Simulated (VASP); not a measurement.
**K3Zn2: single point with PBE**

Crystal: K3Zn2.

```
K Zn
1.0
     5.62456    0.00000    0.00000
    -2.81228    4.87101    0.00000
     0.00000    0.00000    5.10153
K Zn
3 2
Cartesian
  2.8123 0.0000 2.5508
  -1.4061 2.4355 2.5508
  1.4061 2.4355 2.5508
  0.0000 0.0000 3.5658
  0.0000 0.0000 1.5357
```

The cell was generated, and may not be a known phase.

* Program: VASP 6.6.1
* Task: single point
* Functional: PBE
* Potentials or basis: VASP PAW PBE potentials, release 64 (K_sv, Zn)
* Cutoff: 520 eV
* k mesh: 6 × 6 × 4
* Occupations: gaussian, width 0.1 eV
* Spin: no spin polarisation

```yaml
Pressure: 16.4 GPa
Largest_force: 6.095 eV/Å
Band_gap_on_the_k_mesh: zero (an odd number of electrons rules out a gap without spin polarisation)
```

Forces in eV/Å, atoms in the order of the input:
```
K    0.000  0.000  0.000
K    0.000  0.000  0.000
K    0.000  0.000  0.000
Zn   0.000  0.000  6.095
Zn   0.000  0.000 -6.095
```

Stress tensor (GPa, compression positive):
```
19.81  0.00  0.00
 0.00 19.81  0.00
 0.00  0.00  9.54
```

Levels at points of the mesh, in eV from the Fermi level:
```
           k point  band 21  band 22  band 23  band 24  band 25  band 26  band 27  band 28  band 29  band 30
(0.00, 0.00, 0.00)    -7.10    -6.99    -6.52    -1.55     0.32     0.56     0.86     0.86     1.35     1.74
(0.50, 0.00, 0.00)    -7.10    -7.03    -5.59    -1.93    -0.37    -0.18    -0.11     1.20     2.03     2.23
(0.00, 0.00, 0.50)    -7.20    -7.12    -6.11    -3.35     0.19     0.68     0.68     0.68     1.94     1.94
(0.50, 0.00, 0.50)    -7.20    -7.14    -5.12    -3.33    -0.75    -0.04     0.77     1.03     1.09     1.92
```

It took 51 s on 1 thread of AMD EPYC 9R45 96-Core Processor (Zen 5), on a shared host, peak memory 0.26 GiB.

Caveat: the stress differs along the axes, from 10 to 20 GPa; forces of over 1 eV/Å act on the atoms, so gaps and moduli don't describe the material at rest.
